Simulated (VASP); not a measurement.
# ZnSe (R3m) in VASP: single point with HSE06

Aim: the single point of ZnSe with HSE06.

Everything below comes from runs of VASP 6.6.1. Logs are shortened: lines on timing, memory, paths and dates and some standing lists are left out, and cuts for length are marked.

## 1. The cell of the first run

The structure is trigonal, space group R3m (No. 160). The conventional cell has a = 3.964 Å, b = 3.964 Å, c = 9.952 Å, α = 90.00°, β = 90.00°, γ = 120.00°. Within 3.2 Å of Zn (site symmetry 3m) lie 4 Se at 2.44 to 2.46 Å. Se (site symmetry 3m) has 4 Zn at 2.44 to 2.46 Å within 3.2 Å.

## 2. Single point, HSE06

Contents of POSCAR:

```
ZnSe
1.0
    0.0464510442      2.8497045980      2.8497045980
    2.8497045980      0.0464510442      2.8497045980
    2.8497045980      2.8497045980      0.0464510442
Zn Se
1 1
Direct
    0.0013767438      0.0013767438      0.0013767438
    0.2486232562      0.2486232562      0.2486232562
```

Contents of INCAR.step1:

```
PREC     = Accurate       # precision mode
ENCUT    = 520            # plane-wave cutoff, eV
EDIFF    = 1E-5           # SCF threshold, eV
ISMEAR   = 0              # smearing method
SIGMA    = 0.01           # smearing width, eV
LREAL    = F              # projectors in reciprocal space
LASPH    = T              # aspherical terms in the spheres
NELM     = 100            # most SCF steps
ALGO     = Normal         # electronic algorithm
ISIF     = 2              # what is computed and relaxed
LWAVE    = T              # write WAVECAR
LCHARG   = F              # write CHGCAR
NBANDS   = 16             # bands
GGA      = PE             # functional
```

Contents of INCAR.step2:

```
PREC     = Accurate       # precision mode
ENCUT    = 520            # plane-wave cutoff, eV
EDIFF    = 1E-7           # SCF threshold, eV
ISMEAR   = 0              # smearing method
SIGMA    = 0.01           # smearing width, eV
LREAL    = F              # projectors in reciprocal space
LASPH    = T              # aspherical terms in the spheres
NELM     = 100            # most SCF steps
ALGO     = Normal         # electronic algorithm
ISIF     = 2              # what is computed and relaxed
LWAVE    = F              # write WAVECAR
LCHARG   = F              # write CHGCAR
GGA      = PE             # functional
LHFCALC  = T              # exact exchange
HFSCREEN = 0.2079         # screening, 1/A
PRECFOCK = Normal       
NBANDS   = 16             # bands
ISTART   = 1
```

Contents of KPOINTS:

```
regular mesh
0
Gamma
  6 6 6
```

Potentials or basis: VASP PAW PBE potentials, release 64 (Zn, Se).

Command:

```
cat potpaw_PBE.64/Zn/POTCAR potpaw_PBE.64/Se/POTCAR > POTCAR
cp INCAR.step1 INCAR
mpirun -np 1 vasp_std > vasp.out
cp INCAR.step2 INCAR
mpirun -np 1 vasp_std > vasp.out
```

OUTCAR:

```text
PREC = Accurate
   ENCUT = 520
   EDIFF = 1E-7
   ISMEAR = 0
   LREAL = F
   LASPH = T
   NELM = 100
   ISIF = 2
   GGA = PE
   LHFCALC = T
   HFSCREEN = 0.2079
   PRECFOCK = Normal
   ISTART = 1

 ion  position               nearest neighbor table
   1  0.001  0.001  0.001-   2 2.44   2 2.44   2 2.44   2 2.46
   2  0.249  0.249  0.249-   1 2.44   1 2.44   1 2.44   1 2.46

  LATTYP: Found a trigonal (rhomboedric) cell.
 ALAT       =     4.0303585810
 COS(alpha) =     0.5162317202

  Lattice vectors:

 A1 = (   0.0464510442,   2.8497045980,   2.8497045980)
 A2 = (   2.8497045980,   0.0464510442,   2.8497045980)
 A3 = (   2.8497045980,   2.8497045980,   0.0464510442)

Analysis of symmetry for initial positions (statically):
=====================================================================
 Subroutine PRICEL returns:
 Original cell was already a primitive cell.

 Routine SETGRP: Setting up the symmetry group for a
 trigonal (rhombohedral) supercell.

 Subroutine GETGRP returns: Found  6 space group operations
 (whereof  6 operations were pure point group operations)
 out of a pool of 12 trial point group operations.

The static configuration has the point symmetry C_3v.

Analysis of symmetry for dynamics (positions and initial velocities):
=====================================================================
 Subroutine PRICEL returns:
 Original cell was already a primitive cell.

 Routine SETGRP: Setting up the symmetry group for a
 trigonal (rhombohedral) supercell.

 Subroutine GETGRP returns: Found  6 space group operations
 (whereof  6 operations were pure point group operations)
 out of a pool of 12 trial point group operations.

The dynamic configuration has the point symmetry C_3v.

 Subroutine INISYM returns: Found  6 space group operations
 (whereof  6 operations are pure point group operations),
 and found     1 'primitive' translations

----------------------------------------------------------------------------------------

                                     Primitive cell

  volume of cell :      45.1523

  direct lattice vectors                    reciprocal lattice vectors
     0.046451044  2.849704598  2.849704598    -0.179806115  0.176922230  0.176922230
     2.849704598  0.046451044  2.849704598     0.176922230 -0.179806115  0.176922230
     2.849704598  2.849704598  0.046451044     0.176922230  0.176922230 -0.179806115

[... 90 lines left out ...]
   ISYM   =      3    0-nonsym 1-usesym 2-fastsym
   POTIM  = 0.5000    time-step for ionic-motion
   TEBEG  =    0.0;   TEEND  =   0.0 temperature during run
   PSTRESS=    0.0 pullay stress
   NELECT =      18.0000    total number of electrons
   NUPDOWN=      -1.0000    fix difference up-down
   EMIN   =  10.00;   EMAX   =-10.00  energy-range for DOS
   EFERMI =   0.00;   METHOD = LEGACY
   ISMEAR =     0;   SIGMA  =   0.01  broadening in eV -4-tet -1-fermi 0-gaus
   EFERMI_NEDOS =   21; number of points for ismear=-14 and -15
   IALGO  =     38    algorithm
   IMIX   =      1    mixing-type and parameters
     AMIX     =   0.40;   BMIX     =  1.00
     AMIX_MAG =   1.60;   BMIX_MAG =  1.00
  volume/ion in A,a.u.               =      22.58       152.35
  Fermi-wavevector in a.u.,A,eV,Ry     =   1.204867  2.276868 19.751634  1.451704
  Thomas-Fermi vector in A             =   2.340580
   LORBIT       =      0    0 simple, 1 ext, 2 COOP (PROOUT), +10 PAW based schemes
   GGA     = PE    functional components
   LHFCALC =     T    Hartree Fock is set to
   PRECFOCK=normal    Normal, Fast or Accurate (Low or Medium for compatibility)
   ENCUT4O =  -1.0   cutoff for four orbital integrals eV
   NKREDX  =     1    reduce k-point grid by
   NKREDY  =     1    reduce k-point grid by
   NKREDZ  =     1    reduce k-point grid by
   AEXX    =    0.2500 exact exchange contribution
   HFSCREEN=    0.2079 screening length (either q_TF or 0.3 A-1)
   HFSCREENC=   0.2079 screening length for correlation (either q_TF or 0.3 A-1)
   ENCUTFOCK=  -1.0 apply spherical cutoff to Coloumb kernel
   IVDW    =     0    specifies the selected vdW correction
   LEPSILON=     F    determine dielectric tensor
   LRPA    =     F    only Hartree local field effects (RPA)
 non-spin polarized calculation
 Gauss-broadening in eV      SIGMA  =   0.01
  energy-cutoff  :      520.00
  volume of cell :       45.15
 maximum number of plane-waves:      1246
 NGX is ok and might be reduce to    30
  NGX = 24; NGY = 24; NGZ = 24

 number of electron      17.9999996 magnetization

 Free energy of the ion-electron system (eV)
  ---------------------------------------------------
  ext. energy  EPLUGINS =         0.00000000
  ---------------------------------------------------
  free energy    TOTEN  =        -7.41775422 eV

  energy without entropy =       -7.41775422  energy(sigma->0) =       -7.41775422

 E-fermi :   1.2151     XC(G=0):  -7.7653

 val. band max:        1.0818780932   @ k =   0.0000   0.0000   0.0000
 cond. band min:       3.4577795067   @ k =   0.0000   0.0000   0.0000
 fundamental gap:      2.3759014135
 Fermi energy:         1.2150840818

 k-point     1 :       0.0000    0.0000    0.0000
  band No.  band energies     occupation
      1     -13.4008      2.00000
      2      -7.1766      2.00000
      3      -7.1702      2.00000
      4      -7.1702      2.00000
      5      -6.8370      2.00000
      6      -6.8370      2.00000
[... 433 lines left out ...]
      3      -6.9854      2.00000
      4      -6.9044      2.00000
      5      -6.8219      2.00000
      6      -6.5173      2.00000
[... 8 lines left out ...]
     15      16.2485      0.00000
     16      16.6364      0.00000

 [... further k-points ...]

------------------------ aborting loop because EDIFF is reached ----------------------------------------

  FORCE on cell =-STRESS in cart. coord.  units (eV):
  Direction    XX          YY          ZZ          XY          YZ          ZX
  --------------------------------------------------------------------------------------
  -------------------------------------------------------------------------------------
  Total        0.4809358      0.4809358      0.4809358     -0.1940147     -0.1940147     -0.1940147
  in kB       17.0654548     17.0654548     17.0654548     -6.8843880     -6.8843880     -6.8843880
  external PRESSURE =      17.0654548 kB  Pullay stress =       0.0000000 kB

 VOLUME and BASIS-vectors are now :
 -----------------------------------------------------------------------------
  energy-cutoff  :      520.00
  volume of cell :       45.15
      direct lattice vectors                 reciprocal lattice vectors
     0.046451044  2.849704598  2.849704598    -0.179806115  0.176922230  0.176922230
     2.849704598  0.046451044  2.849704598     0.176922230 -0.179806115  0.176922230
     2.849704598  2.849704598  0.046451044     0.176922230  0.176922230 -0.179806115

 POSITION                                       TOTAL-FORCE (eV/Angst)
 -----------------------------------------------------------------------------------
      0.00791      0.00791      0.00791         0.002809      0.002809      0.002809
      1.42855      1.42855      1.42855        -0.002809     -0.002809     -0.002809
 -----------------------------------------------------------------------------------
    total drift:                               -0.000736     -0.000736     -0.000711

  FREE ENERGIE OF THE ION-ELECTRON SYSTEM (eV)
  ---------------------------------------------------
  free  energy   TOTEN  =        -7.4177542179 eV

  energy  without entropy=       -7.4177542179  energy(sigma->0) =       -7.41775422
```

OUTCAR.step1:

```text
PREC = Accurate
   ENCUT = 520
   EDIFF = 1E-5
   ISMEAR = 0
   LREAL = F
   LASPH = T
[... 678 lines left out ...]
 -----------------------------------------------------------------------------------
      0.00791      0.00791      0.00791         0.005701      0.005701      0.005701
      1.42855      1.42855      1.42855        -0.005701     -0.005701     -0.005701
 -----------------------------------------------------------------------------------
    total drift:                               -0.000624     -0.000624     -0.000624

  FREE ENERGIE OF THE ION-ELECTRON SYSTEM (eV)
  ---------------------------------------------------
  free  energy   TOTEN  =        -6.0045615295 eV

  energy  without entropy=       -6.0045615295  energy(sigma->0) =       -6.00456153
```

OSZICAR.step1:

```text
N       E                     dE             d eps       ncg     rms          rms(c)
DAV:   1     0.871733846787E+02    0.87173E+02   -0.88423E+03  1040   0.128E+03
DAV:   2    -0.747015486093E+00   -0.87920E+02   -0.82731E+02  1168   0.251E+02
DAV:   3    -0.625185173500E+01   -0.55048E+01   -0.54850E+01  1232   0.614E+01
DAV:   4    -0.629513444078E+01   -0.43283E-01   -0.43278E-01  1296   0.587E+00
DAV:   5    -0.629533803921E+01   -0.20360E-03   -0.20360E-03  1248   0.364E-01    0.482E+00
DAV:   6    -0.602388229573E+01    0.27146E+00   -0.53184E-01  1480   0.240E+01    0.367E+00
DAV:   7    -0.600440931310E+01    0.19473E-01   -0.15942E-01  1160   0.353E+00    0.156E+00
DAV:   8    -0.600422691781E+01    0.18240E-03   -0.44282E-03  1344   0.672E-01    0.454E-01
DAV:   9    -0.600445959502E+01   -0.23268E-03   -0.10965E-03  1128   0.252E-01    0.667E-02
DAV:  10    -0.600456878113E+01   -0.10919E-03   -0.19816E-04  1288   0.106E-01    0.225E-02
DAV:  11    -0.600456152954E+01    0.72516E-05   -0.37770E-05  1128   0.523E-02
   1 F= -.60045615E+01 E0= -.60045615E+01  d E =-.137804E-28
```

It took 45 min on 1 thread of Intel Xeon 6975P-C (Granite Rapids), shared host; peak memory 0.3 GiB.

Results:

```
Free energy            : -7.4178 eV
Pressure               : 1.7 GPa
Largest force          : 0.005 eV/Å
Band gap on the k mesh : 2.38 eV
```

Forces in eV/Å, atoms in the order of the input:
```
Zn   0.003  0.003  0.003
Se  -0.003 -0.003 -0.003
```

Caveat: the PAW data sets were made with another functional, which shifts forces and pressure a little.
